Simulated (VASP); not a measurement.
A run of VASP 6.6.1 is set up as follows.

File INCAR:

```
PREC = Accurate
ENCUT = 600
EDIFF = 1E-6
ISMEAR = 0
SIGMA = 0.1
LREAL = F
LASPH = T
NELM = 120
ALGO = Normal
ISIF = 2
LWAVE = F
LCHARG = T
GGA = PE
LELF = T
LVHAR = T
NBANDS = 18
GGA_COMPAT = F
```

Contents of KPOINTS:

```
regular mesh
0
Gamma
  6 6 6
```

File POSCAR:

```
BiO
1.0
    1.8007313159      1.0396527100      2.8113801407
   -1.8007313159      1.0396527100      2.8113801407
    0.0000000000     -2.0793054200      2.8113801407
Bi O
1 1
Direct
    0.0072720000      0.0072720000      0.0072720000
    0.2677280000      0.2677280000      0.2677280000
```

Potentials or basis: VASP PAW PBE potentials, release 64 (Bi_d, O).

Run with:

```bash
$ cat potpaw_PBE.64/Bi_d/POTCAR potpaw_PBE.64/O/POTCAR > POTCAR
$ mpirun -np 1 vasp_std > vasp.out
```

(1) Predict the pressure.

(2) Estimate the largest force.

Answers

(1) 50.9 GPa.

(2) 0.187 eV/Å.

Caveat: the stress differs along the axes, from 47 to 53 GPa; an odd number of electrons without spin polarisation forces a metal; a magnetic or distorted state may lie lower.

Time and hardware: the PBE single point behind this (2 atoms in its input) took 18 s (wall time) on one MPI rank of Intel Xeon Platinum 8259CL (Skylake/Cascade Lake). The host was shared with other jobs, which can slow a run.
